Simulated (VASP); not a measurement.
Here is a VASP 6.6.1 calculation.

INCAR

```
PREC = Accurate ; ENCUT = 520
EDIFF = 1E-6 ; ISMEAR = 0
SIGMA = 0.6 ; LREAL = F
LASPH = T ; NELM = 60
ALGO = Normal ; ISIF = 2
LWAVE = F ; LCHARG = F
GGA = CA ; NBANDS = 18
```

Contents of KPOINTS:

```
Automatic mesh
0
Gamma
  10 10 6
```

File POSCAR:

```
Y
1.0
    3.5392700426      0.0000000000      0.0000000000
   -1.7696350213      3.0650977678      0.0000000000
    0.0000000000      0.0000000000      5.5248319794
Y
2
Direct
    0.3333333333      0.6666666667      0.2500000000
    0.6666666667      0.3333333333      0.7500000000
```

Potentials or basis: VASP PAW LDA potentials, release 64 (Y_sv).

Launch:

```console
$ cat potpaw_LDA.64/Y_sv/POTCAR > POTCAR
$ mpirun -np 1 vasp_std > vasp.out
```

Task: Estimate the pressure.

Result: 0.4 GPa.

Task: Estimate the band gap on the k mesh.

Result: Zero (bands 11 and 12 overlap by 1.76 eV).

Stress tensor (GPa, compression positive):
```
0.12 0.00 0.00
0.00 0.12 0.00
0.00 0.00 0.81
```

Caveat: so wide a smearing shifts energies and pressures.

Cost: the LDA single point behind this (2 atoms in its input) took 28 s (wall time) on one MPI rank of Intel Xeon 8481C. The host was shared, so the time is rough.
